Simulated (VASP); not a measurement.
## Be16H (a cell with a defect): single point with PBE+D3(BJ)

The system is Be16H (a cell with a defect).

```xyz
17
Lattice="-2.2900 -3.9664 0.0000 3.4350 -1.9832 0.0000 0.0000 0.0000 7.1769" Properties=species:S:1:pos:R:3 pbc="T T T"
Be   -0.0405   -3.9902   -0.0116
Be   -0.0302   -2.7508    1.8434
Be    0.0408   -3.9421    3.5797
Be   -0.1228   -2.5816    5.3575
Be   -1.1366   -1.9451   -0.1120
Be    2.2739   -2.7160    1.7596
Be   -1.1100   -1.9836    3.5320
Be    2.1871   -2.6082    5.4005
Be    1.1719   -2.0162   -0.0299
Be    1.0707   -0.7424    1.7486
Be    1.0402   -2.0470    3.6897
Be    1.1893   -0.6466    5.3761
Be   -0.0047   -0.0477    0.0293
Be    1.0822   -4.4673    1.7937
Be   -0.0939    0.0037    3.6350
Be    1.1086   -4.6048    5.4189
H     2.5082   -1.0459    2.6430
```

```json
{"Program": "VASP 6.6.1", "Task": "single point", "Functional": "PBE", "Dispersion": "D3(BJ)", "Potentials or basis": "VASP PAW PBE potentials, release 64 (Be, H)", "Cutoff": "520 eV", "k mesh": "4 × 4 × 3", "Occupations": "fermi-dirac, width 0.05 eV", "Spin": "no spin polarisation"}
```

The pressure is -5.2 GPa. The largest force is 2.090 eV/Å. The band gap on the k mesh is zero (an odd number of electrons rules out a gap without spin polarisation) and the dispersion energy per atom is -0.336 eV.

Forces on the atoms (eV/Å):
```
Be   0.044  0.244 -0.041
Be  -0.390  1.269 -0.814
Be  -0.737  0.392  0.878
Be   0.558 -0.277  0.313
Be  -0.093 -0.349  0.906
Be  -0.119  0.171  0.071
Be  -0.230  0.177  0.474
Be   0.608 -0.335 -0.360
Be  -0.547  0.131  0.381
Be   0.038  0.267  0.313
Be   0.261  0.133 -0.769
Be  -0.588 -0.115 -0.002
Be  -0.118  0.434 -0.374
Be   1.465 -0.806 -1.254
Be   0.640 -0.205 -0.058
Be   0.054 -0.036 -0.300
H   -0.844 -1.094  0.637
```

Stress tensor (GPa, compression positive):
```
-4.65 -0.60 -0.55
-0.60 -5.26 -0.42
-0.55 -0.42 -5.56
```

Levels at points of the mesh, in eV from the Fermi level:
| k point | band 12 | band 13 | band 14 | band 15 | band 16 | band 17 | band 18 | band 19 | band 20 | band 21 |
| --- | --- | --- | --- | --- | --- | --- | --- | --- | --- | --- |
| (0.00, 0.00, 0.00) | -4.21 | -4.17 | -3.86 | -0.43 | 0.07 | 0.27 | 0.39 | 0.66 | 0.87 | 1.07 |
| (0.50, 0.00, 0.00) | -2.89 | -2.71 | -2.57 | -2.44 | -2.31 | -0.43 | 0.11 | 0.20 | 0.44 | 0.58 |
| (0.00, 0.50, 0.00) | -4.16 | -3.81 | -3.57 | -3.03 | -2.52 | -0.03 | 0.34 | 0.50 | 0.68 | 0.74 |
| (0.50, 0.50, 0.00) | -6.30 | -2.04 | -1.20 | -1.02 | -0.72 | 0.14 | 0.40 | 0.46 | 0.71 | 3.29 |

Run time: 3.3 min on 1 thread of Intel Xeon 8481C (shared host), peak memory 0.26 GiB.

Caveat: the k points lie up to 0.40 Å⁻¹ apart, too coarse for converged energies and pressures of a metal.
